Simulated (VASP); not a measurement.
A run of VASP 6.6.1 is set up as follows.

The input INCAR:

```
SYSTEM = KCl
  ALGO = Normal
  EDIFF = 1E-8
  ENCUT = 520
  GGA = PS
  IBRION = 8
  ISIF = 2
  ISMEAR = 0
  LASPH = .True.
  LCHARG = .True.
  LREAL = .False.
  LWAVE = .False.
  NBANDS = 15
  NELM = 80
  NSW = 1
  PREC = Accurate
  SIGMA = 0.01
```

File KPOINTS:

```
k-points
0
Gamma
  8 8 8
  0 0 0
```

POSCAR

```
KCl
1.0
    0.0000000000      3.1212768053      3.1212768053
    3.1212768053      0.0000000000      3.1212768053
    3.1212768053      3.1212768053      0.0000000000
K Cl
1 1
Direct
    0.0000000000      0.0000000000      0.0000000000
    0.5000000000      0.5000000000      0.5000000000
```

Potentials or basis: VASP PAW PBE potentials, release 64 (K_sv, Cl).

Launch:

```bash
$ cat potpaw_PBE.64/K_sv/POTCAR potpaw_PBE.64/Cl/POTCAR > POTCAR
$ mpirun -np 1 vasp_std > vasp.out
```

**Question.** What does it give for the highest phonon frequency at Γ, LO-TO splitting left out?

**Answer.** 140 cm⁻¹.

Phonon frequencies in cm⁻¹ (negative: imaginary):
```tsv
q point	frequencies
(0.000, 0.000, 0.000)	0 0 0 140 140 140
```

Timing: the PBEsol phonon run behind this took 3.5 min of wall time on one MPI rank of Intel Xeon Platinum 8259CL (Skylake/Cascade Lake). The host was shared, so the time is rough.
